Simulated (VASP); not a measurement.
# Mn (P6_3/mmc) in VASP: a series of runs

Mn is run at these levels: BLYP; tasks: single point, relaxation of cell and atoms.

All numbers are computed with VASP 6.6.1; they aren't measurements. Logs are shortened: lines on timing, memory, paths and dates and some standing lists are left out, and cuts for length are marked.

**1. The cell of the first run**

The structure is hexagonal, space group P6_3/mmc (No. 194). The conventional cell has a = 2.520 Å, b = 2.520 Å, c = 8.152 Å, α = 90.00°, β = 90.00°, γ = 120.00°. Within 3.3 Å of Mn (site symmetry -3m) lie 12 Mn at 2.50 to 2.52 Å. Mn (site symmetry -6m2) has 12 Mn at 2.50 to 2.52 Å within 3.3 Å.

**2. Single point, BLYP, collinear spin, ferrimagnetic start**

Input file INCAR:

```
AGGAC = 1.0
AGGAX = 1.0
ALDAC = 0.0
ALDAX = 1.0
ALGO = Normal
EDIFF = 1E-7
ENCUT = 520
GGA = B5
ISIF = 2
ISMEAR = -1
ISPIN = 2
LASPH = True
LCHARG = True
LELF = True
LMAXMIX = 4
LORBIT = 11
LREAL = False
LVHAR = True
LWAVE = False
MAGMOM = 0.753 0.753 -0.671 -0.671
NBANDS = 38
NELM = 150
PREC = Accurate
SIGMA = 0.05
```

Input file KPOINTS:

```
k-points
0
Gamma
  16 16 5
```

Input file POSCAR:

```
Mn
1.0
    2.5197019620      0.0000000000      0.0000000000
   -1.2598509810      2.1821259090      0.0000000000
    0.0000000000      0.0000000000      8.1515868228
Mn
4
Direct
    1.0000000000      1.0000000000      1.0000000000
    1.0000000000      1.0000000000      0.5000000000
    0.3333333333      0.6666666667      0.2500000000
    0.6666666667      0.3333333333      0.7500000000
```

Potentials or basis: VASP PAW PBE potentials, release 64 (Mn_pv).

Launch:

```bash
cat potpaw_PBE.64/Mn_pv/POTCAR > POTCAR
mpirun -np 1 vasp_std > vasp.out
```

OUTCAR:

```text
EDIFF = 1E-7
   ENCUT = 520
   GGA = B5
   ISIF = 2
   ISMEAR = -1
   ISPIN = 2
   LASPH = True
   LORBIT = 11
   LREAL = False
   NELM = 150
   PREC = Accurate

 ion  position               nearest neighbor table
   1  0.000  0.000  0.000-   3 2.50   4 2.50   3 2.50   4 2.50   4 2.50   3 2.50
   2  0.000  0.000  0.500-   3 2.50   4 2.50   3 2.50   4 2.50   4 2.50   3 2.50
   3  0.333  0.667  0.250-   1 2.50   2 2.50   1 2.50   2 2.50   1 2.50   2 2.50
   4  0.667  0.333  0.750-   1 2.50   2 2.50   1 2.50   2 2.50   1 2.50   2 2.50

  LATTYP: Found a hexagonal cell.
 ALAT       =     2.5197019620
 C/A-ratio  =     3.2351392926

  Lattice vectors:

 A1 = (   2.5197019620,   0.0000000000,   0.0000000000)
 A2 = (  -1.2598509810,   2.1821259090,   0.0000000000)
 A3 = (   0.0000000000,   0.0000000000,   8.1515868228)

Analysis of symmetry for initial positions (statically):
=====================================================================
 Subroutine PRICEL returns:
 Original cell was already a primitive cell.

 Routine SETGRP: Setting up the symmetry group for a
 hexagonal supercell.

 Subroutine GETGRP returns: Found 24 space group operations
 (whereof 12 operations were pure point group operations)
 out of a pool of 24 trial point group operations.

The static configuration has the point symmetry D_3d.
 The point group associated with its full space group is D_6h.

Analysis of symmetry for dynamics (positions and initial velocities):
=====================================================================
 Subroutine PRICEL returns:
 Original cell was already a primitive cell.

 Routine SETGRP: Setting up the symmetry group for a
 hexagonal supercell.

 Subroutine GETGRP returns: Found 24 space group operations
 (whereof 12 operations were pure point group operations)
 out of a pool of 24 trial point group operations.

The dynamic configuration has the point symmetry D_3d.
 The point group associated with its full space group is D_6h.

Analysis of structural, dynamic, and magnetic symmetry:
=====================================================================
 Subroutine PRICEL returns:
 Original cell was already a primitive cell.

 Routine SETGRP: Setting up the symmetry group for a
 hexagonal supercell.

 Subroutine GETGRP returns: Found 24 space group operations
 (whereof 12 operations were pure point group operations)
 out of a pool of 24 trial point group operations.

The overall configuration has the point symmetry D_3d.
 The point group associated with its full space group is D_6h.

 Subroutine INISYM returns: Found 24 space group operations
 (whereof 12 operations are pure point group operations),
 and found     1 'primitive' translations

----------------------------------------------------------------------------------------

                                     Primitive cell

  volume of cell :      44.8199

  direct lattice vectors                    reciprocal lattice vectors
     2.519701962  0.000000000  0.000000000     0.396872335  0.229134349  0.000000000
    -1.259850981  2.182125909  0.000000000     0.000000000  0.458268698  0.000000000
     0.000000000  0.000000000  8.151586823     0.000000000  0.000000000  0.122675501

  length of vectors
     2.519701962  2.519701962  8.151586823     0.458268698  0.458268698  0.122675501

  position of ions in fractional coordinates (direct lattice)
     0.000000000  0.000000000  0.000000000
     0.000000000  0.000000000  0.500000000
     0.333333333  0.666666667  0.250000000
     0.666666667  0.333333333  0.750000000

  ion indices of the primitive-cell ions
   primitive index   ion index
                 1           1
                 2           2
                 3           3
                 4           4

----------------------------------------------------------------------------------------

 KPOINTS: k-points

Automatic generation of k-mesh.
 Grid dimensions read from file:
 generate k-points for:   16   16    5

 Generating k-lattice:

  Cartesian coordinates                     Fractional coordinates (reciprocal lattice)
     0.024804521  0.014320897  0.000000000     0.062500000  0.000000000  0.000000000
     0.000000000  0.028641794  0.000000000     0.000000000  0.062500000  0.000000000
     0.000000000  0.000000000  0.024535100     0.000000000  0.000000000  0.200000000

  Length of vectors
     0.028641794  0.028641794  0.024535100

  Shift w.r.t. Gamma in fractional coordinates (k-lattice)
     0.000000000  0.000000000  0.000000000

 Subroutine IBZKPT returns following result:
 ===========================================

 Found     90 irreducible k-points:

 Following reciprocal coordinates:
            Coordinates               Weight
  0.000000  0.000000  0.000000      1.000000
  0.062500  0.000000  0.000000      6.000000
  0.125000  0.000000  0.000000      6.000000
  0.187500  0.000000  0.000000      6.000000
  0.250000  0.000000  0.000000      6.000000
  0.312500  0.000000  0.000000      6.000000
[... 16 lines left out ...]
  0.187500  0.187500  0.000000      6.000000
  0.250000  0.187500  0.000000     12.000000
 [... further k-points ...]
   k-points           NKPTS =     90   k-points in BZ     NKDIM =     90   number of bands    NBANDS=     38
   number of dos      NEDOS =    301   number of ions     NIONS =      4
   total plane-waves  NPLWV =  25600
   dimension x,y,z NGX =    20 NGY =   20 NGZ =   64
   dimension x,y,z NGXF=    40 NGYF=   40 NGZF=  128
   ions per type =               4
   NGX,Y,Z   is equivalent  to a cutoff of  13.20, 13.20, 13.05 a.u.
   NGXF,Y,Z  is equivalent  to a cutoff of  26.39, 26.39, 26.10 a.u.
 SYSTEM =  unknown system
   PREC   = accura    normal or accurate (medium, high low for compatibility)
   ISTART =      0    job   : 0-new  1-cont  2-samecut
   ICHARG =      2    charge: 1-file 2-atom 10-const
   ISPIN  =      2    spin polarized calculation?
   LNONCOLLINEAR =      F non collinear calculations
   LSORBIT =      F    spin-orbit coupling
   LASPH  =      T    aspherical Exc in radial PAW
   ENCUT  =  520.0 eV  38.22 Ry    6.18 a.u.   4.68  4.68 15.16*2*pi/ulx,y,z
   NELM   =    150;   NELMIN=  2; NELMDL= -5     # of ELM steps
   EDIFF  = 0.1E-06   stopping-criterion for ELM
   LREAL  =      F    real-space projection
   EDIFFG = 0.1E-05   stopping-criterion for IOM
   NSW    =      0    number of steps for IOM
   IBRION =     -1    ionic relax: 0-MD 1-quasi-New 2-CG
   NFREE  =      0    steps in history (QN), initial steepest desc. (CG)
   ISIF   =      2    stress and relaxation
   ISYM   =      2    0-nonsym 1-usesym 2-fastsym
   POTIM  = 0.5000    time-step for ionic-motion
   TEBEG  =    0.0;   TEEND  =   0.0 temperature during run
   PSTRESS=    0.0 pullay stress
   NELECT =      52.0000    total number of electrons
   NUPDOWN=      -1.0000    fix difference up-down
   EMIN   =  10.00;   EMAX   =-10.00  energy-range for DOS
   EFERMI =   0.00;   METHOD = LEGACY
   ISMEAR =    -1;   SIGMA  =   0.05  broadening in eV -4-tet -1-fermi 0-gaus
   EFERMI_NEDOS =   21; number of points for ismear=-14 and -15
   IALGO  =     38    algorithm
   IMIX   =      4    mixing-type and parameters
     AMIX     =   0.40;   BMIX     =  1.00
     AMIX_MAG =   1.60;   BMIX_MAG =  1.00
  volume/ion in A,a.u.               =      11.20        75.61
  Fermi-wavevector in a.u.,A,eV,Ry     =   1.720226  3.250756 40.262065  2.959178
  Thomas-Fermi vector in A             =   2.796705
   LORBIT       =     11    0 simple, 1 ext, 2 COOP (PROOUT), +10 PAW based schemes
   GGA     = B5    functional components
   LHFCALC =     F    Hartree Fock is set to
   AEXX    =    0.0000 exact exchange contribution
   IVDW    =     0    specifies the selected vdW correction
   LEPSILON=     F    determine dielectric tensor
   LRPA    =     F    only Hartree local field effects (RPA)
 spin polarized calculation
  energy-cutoff  :      520.00
  volume of cell :       44.82
 maximum number of plane-waves:      1224
 NGX is ok and might be reduce to    20
   NGX =  9   NGY =  9   NGZ = 31

 number of electron      52.0000008 magnetization       0.1243934

 Free energy of the ion-electron system (eV)
  ---------------------------------------------------
  ext. energy  EPLUGINS =         0.00000000
  ---------------------------------------------------
  free energy    TOTEN  =       -31.14445816 eV

  energy without entropy =      -31.10352421  energy(sigma->0) =      -31.12399118

 E-fermi :  10.3545     XC(G=0): -13.1794

 val. band max:       10.3515311355   @ k =   0.0625   0.0625   0.0000
 cond. band min:      10.3552862919   @ k =   0.2500   0.0000   0.4000
 fundamental gap:      0.0037551564
 Fermi energy:        10.3544702569

 spin component 1

 k-point     1 :       0.0000    0.0000    0.0000
  band No.  band energies     occupation
      1     -37.9442      1.00000
      2     -37.8293      1.00000
      3     -37.4933      1.00000
      4     -37.4933      1.00000
      5     -37.4905      1.00000
      6     -37.4904      1.00000
[... 30 lines left out ...]
     37      19.1949      0.00000
     38      26.6875      0.00000
[... 941 lines left out ...]
     37      19.7471      0.00000
     38      21.6368      0.00000

 [... further k-points ...]

 spin component 2

 k-point     1 :       0.0000    0.0000    0.0000
  band No.  band energies     occupation
      1     -37.9593      1.00000
      2     -37.8549      1.00000
      3     -37.4572      1.00000
      4     -37.4572      1.00000
      5     -37.4545      1.00000
      6     -37.4545      1.00000
[... 30 lines left out ...]
     37      19.1982      0.00000
     38      26.6411      0.00000
[... 941 lines left out ...]
     37      19.7601      0.00000
     38      21.6324      0.00000

 [... further k-points ...]

------------------------ aborting loop because EDIFF is reached ----------------------------------------

  FORCE on cell =-STRESS in cart. coord.  units (eV):
  Direction    XX          YY          ZZ          XY          YZ          ZX
  --------------------------------------------------------------------------------------
  -------------------------------------------------------------------------------------
  Total        0.1867000      0.1867000      0.1439309      0.0000000     -0.0000000     -0.0000000
  in kB        6.6739625      6.6739625      5.1450968      0.0000000     -0.0000000     -0.0000000
  external PRESSURE =       6.1643406 kB  Pullay stress =       0.0000000 kB

 VOLUME and BASIS-vectors are now :
 -----------------------------------------------------------------------------
  energy-cutoff  :      520.00
  volume of cell :       44.82
      direct lattice vectors                 reciprocal lattice vectors
     2.519701962  0.000000000  0.000000000     0.396872335  0.229134349  0.000000000
    -1.259850981  2.182125909  0.000000000     0.000000000  0.458268698  0.000000000
     0.000000000  0.000000000  8.151586823     0.000000000  0.000000000  0.122675501

 POSITION                                       TOTAL-FORCE (eV/Angst)
 -----------------------------------------------------------------------------------
      0.00000      0.00000      0.00000         0.000000      0.000000      0.000000
      0.00000      0.00000      4.07579        -0.000000      0.000000      0.000000
     -0.00000      1.45475      2.03790         0.000000      0.000000      0.000000
      1.25985      0.72738      6.11369        -0.000000     -0.000000     -0.000000
 -----------------------------------------------------------------------------------
    total drift:                                0.000000     -0.000000      0.000000

  FREE ENERGIE OF THE ION-ELECTRON SYSTEM (eV)
  ---------------------------------------------------
  free  energy   TOTEN  =       -31.1444581598 eV

  energy  without entropy=      -31.1035242063  energy(sigma->0) =      -31.12399118

 total charge

# of ion       s       p       d       tot
------------------------------------------
    1        0.410   6.363   5.184  11.957
    2        0.410   6.363   5.184  11.957
    3        0.410   6.364   5.175  11.950
    4        0.410   6.364   5.175  11.950
--------------------------------------------------
tot          1.639  25.455  20.719  47.814

 magnetization (x)

# of ion       s       p       d       tot
------------------------------------------
    1        0.006   0.008   0.785   0.799
    2        0.006   0.008   0.785   0.799
    3       -0.005  -0.010  -0.722  -0.738
    4       -0.005  -0.010  -0.722  -0.738
--------------------------------------------------
tot          0.002  -0.005   0.126   0.123
```

It took 14 min on 1 thread of AMD EPYC 7R13, shared host; peak memory 0.29 GiB.

What came out:

| Item | Value |
| --- | --- |
| Free energy | -31.1445 eV |
| Pressure | 0.6 GPa |
| Net moment | 0.12 μB per cell |
| Site moments | Mn +0.80, -0.74 μB |
| Valence electrons inside the program's atomic spheres | Mn 11.96, 11.95 |

Stress tensor (GPa, compression positive):
```
0.67 0.00 0.00
0.00 0.67 0.00
0.00 0.00 0.51
```

Caveat: the PAW data sets were made with another functional, which shifts forces and pressure a little.

**3. Single point, BLYP**

This run uses another cell than the first one, of 11.11 Å³/atom, 0.992 times its volume.

Input file INCAR:

```
SYSTEM = Mn
PREC = Accurate
ENCUT = 520
EDIFF = 1E-7
ISMEAR = -1
SIGMA = 0.1
LREAL = .False.
LASPH = .True.
NELM = 100
ALGO = Normal
ISIF = 2
LWAVE = .False.
LCHARG = .True.
GGA = B5
ALDAX = 1.0
AGGAX = 1.0
AGGAC = 1.0
ALDAC = 0.0
LELF = .True.
LVHAR = .True.
NBANDS = 34
```

Input file KPOINTS:

```
regular mesh
0
Gamma
  14 14 4
  0 0 0
```

Input file POSCAR:

```
Mn
1.0
    2.5170899966      0.0000000000      0.0000000000
   -1.2585449983      2.1798638807      0.0000000000
    0.0000000000      0.0000000000      8.1028867377
Mn
4
Direct
    1.0000000000      0.0000000000      0.0000000000
    1.0000000000      0.0000000000      0.5000000000
    0.3333333333      0.6666666667      0.2500000000
    0.6666666667      0.3333333333      0.7500000000
```

Potentials or basis: VASP PAW PBE potentials, release 64 (Mn_pv).

Launch:

```bash
cat potpaw_PBE.64/Mn_pv/POTCAR > POTCAR
mpirun -np 1 vasp_std > vasp.out
```

Run time: 80 s. Hardware: 1 thread of Intel Xeon 6975P-C (Granite Rapids), shared host; peak memory 0.2 GiB.

Results (log left out):

```
Free energy            : -31.1963 eV
Pressure               : 0.1 GPa
Band gap on the k mesh : zero (band 26 reaches 11.93 eV, above the bottom of band 27 at 9.68 eV)
```

Stress tensor (GPa, compression positive):
```
 0.12  0.00  0.00
 0.00  0.12  0.00
 0.00  0.00 -0.05
```

Levels at points of the mesh, in eV from the Fermi level:
```csv
k point,band 23,band 24,band 25,band 26,band 27,band 28,band 29,band 30
"(0.00, 0.00, 0.00)",-0.97,-0.75,-0.75,-0.70,-0.70,0.21,0.21,0.64
"(0.50, 0.00, 0.00)",-0.52,0.09,0.09,1.48,1.63,1.64,1.73,1.73
"(0.00, 0.00, 0.50)",-0.89,-0.89,-0.89,-0.89,-0.51,-0.51,0.46,0.46
"(0.50, 0.00, 0.50)",-0.32,-0.32,0.24,0.24,1.21,1.21,1.65,1.65
```

Caveat: the PAW data sets were made with another functional, which shifts forces and pressure a little; the run has no spin polarisation.

**4. Relaxation of cell and atoms, BLYP**

This run uses another cell than the first one, of 11.75 Å³/atom, 1.049 times its volume.

Input file INCAR:

```
SYSTEM = Mn
PREC     = Accurate       ! precision mode
ENCUT    = 600            ! plane-wave cutoff, eV
EDIFF    = 1E-6           ! SCF threshold, eV
ISMEAR   = -1             ! smearing method
SIGMA    = 0.1            ! smearing width, eV
LREAL    = .False.        ! projectors in reciprocal space
LASPH    = .True.         ! aspherical terms in the spheres
NELM     = 80             ! most SCF steps
ALGO     = Normal         ! electronic algorithm
ISIF     = 3              ! what is computed and relaxed
LWAVE    = .False.        ! write WAVECAR
LCHARG   = .False.        ! write CHGCAR
GGA      = B5             ! functional
ALDAX    = 1.0          
AGGAX    = 1.0          
AGGAC    = 1.0          
ALDAC    = 0.0          
IBRION   = 2              ! ionic algorithm
NSW      = 80             ! ionic steps
EDIFFG   = -0.01          ! ionic threshold
```

KPOINTS is that of step 3.

Input file POSCAR:

```
Mn
1.0
    2.5517868831      0.0000000000      0.0000000000
   -1.2758934415      2.2099122658      0.0000000000
    0.0000000000      0.0000000000      8.3341359602
Mn
4
Direct
    0.0000000000      0.0000000000      0.0000000000
    0.0000000000      0.0000000000      0.5000000000
    0.3333333333      0.6666666667      0.2500000000
    0.6666666667      0.3333333333      0.7500000000
```

Launch:

```bash
cat potpaw_PBE.64/Mn_pv/POTCAR > POTCAR
mpirun -np 1 vasp_std > vasp.out
```

It took 7.2 min on 1 thread of Intel Xeon 6975P-C (Granite Rapids), shared host; peak memory 0.23 GiB.

The run converged. Its results:

```
Free energy                            : -31.2012 eV
Relaxed volume                         : 11.11 Å³/atom
Relaxed cell                           : a = 2.517 Å, b = 2.517 Å, c = 8.100 Å, α = 90.00°, β = 90.00°, γ = 120.00°
Space group after relaxing (to 0.05 Å) : P6_3/mmc (No. 194)
Energy gained by relaxing              : 27.2 meV/atom
Ionic steps                            : 9
Pressure after relaxing                : 0.0 GPa
Band gap on the k mesh                 : zero (band 26 reaches 11.93 eV, above the bottom of band 27 at 9.68 eV)
```

Step by step:
| step | energy change (eV) | largest force (eV/Å) | pressure (GPa) | volume (Å³) |
| --- | --- | --- | --- | --- |
| 1 | 0.0000 | 0.0000 | -12.33 | 47.00 |
| 2 | 0.1170 | 0.0000 | 23.32 | 41.11 |
| 3 | -0.1065 | 0.0000 | -0.13 | 44.47 |
| 4 | -0.1066 | 0.0000 | 0.12 | 44.42 |
| 5 | -0.1065 | 0.0000 | 0.41 | 44.36 |
| 6 | -0.1088 | 0.0000 | 0.31 | 44.38 |
| 7 | -0.1088 | 0.0000 | 0.31 | 44.38 |
| 8 | -0.1088 | 0.0000 | -0.39 | 44.51 |
| 9 | -0.1089 | 0.0000 | -0.03 | 44.45 |

Final structure:
```cif
data_structure
_symmetry_space_group_name_H-M 'P 1'
_symmetry_Int_Tables_number 1
_cell_length_a 2.5172
_cell_length_b 2.5172
_cell_length_c 8.0996
_cell_angle_alpha 90.000
_cell_angle_beta 90.000
_cell_angle_gamma 120.000
_cell_volume 44.45
loop_
_atom_site_label
_atom_site_type_symbol
_atom_site_fract_x
_atom_site_fract_y
_atom_site_fract_z
_atom_site_occupancy
Mn1 Mn 0.00000 0.00000 0.00000 1
Mn2 Mn 0.00000 0.00000 0.50000 1
Mn3 Mn 0.33333 0.66667 0.25000 1
Mn4 Mn 0.66667 0.33333 0.75000 1
```

Levels at points of the mesh, in eV from the Fermi level:
| k point | band 24 | band 25 | band 26 | band 27 | band 28 | band 29 |
| --- | --- | --- | --- | --- | --- | --- |
| (0.00, 0.00, 0.00) | -0.75 | -0.75 | -0.70 | -0.70 | 0.21 | 0.21 |
| (0.50, 0.00, 0.00) | 0.09 | 0.09 | 1.48 | 1.63 | 1.64 | 1.74 |
| (0.00, 0.00, 0.50) | -0.89 | -0.89 | -0.89 | -0.51 | -0.51 | 0.46 |
| (0.50, 0.00, 0.50) | -0.33 | 0.24 | 0.24 | 1.21 | 1.21 | 1.65 |

Caveat: the PAW data sets were made with another functional, which shifts forces and pressure a little; the run has no spin polarisation. Spin polarisation is off, so any magnetic state and its effect on volume and gap are missing.

**5. Overview**

| task | spin | cell | k mesh | cutoff (eV) | smearing | gap on the mesh (eV) | pressure (GPa) |
| --- | --- | --- | --- | --- | --- | --- | --- |
| single point | collinear, ferrimagnetic start | a = 2.520, b = 2.520, c = 8.152 Å, angles 90.0, 90.0, 120.0°, 4 atoms | 16 × 16 × 5 | 520 | fermi-dirac 0.05 eV | none | 0.6 |
| single point | off | a = 2.517, b = 2.517, c = 8.103 Å, angles 90.0, 90.0, 120.0°, 4 atoms | 14 × 14 × 4 | 520 | fermi-dirac 0.1 eV | none | 0.1 |
| relaxation of cell and atoms | off | relaxed from a = 2.552, b = 2.552, c = 8.334 Å, angles 90.0, 90.0, 120.0°, 4 atoms | 14 × 14 × 4 | 600 | fermi-dirac 0.1 eV | none | 0.0 |

Alike in all rows: level BLYP; potentials or basis VASP PAW PBE potentials, release 64 (Mn_pv).

Caveats: the PAW data sets were made with another functional, which shifts forces and pressure a little.

Absolute energies hang on the potentials; compare differences alone.
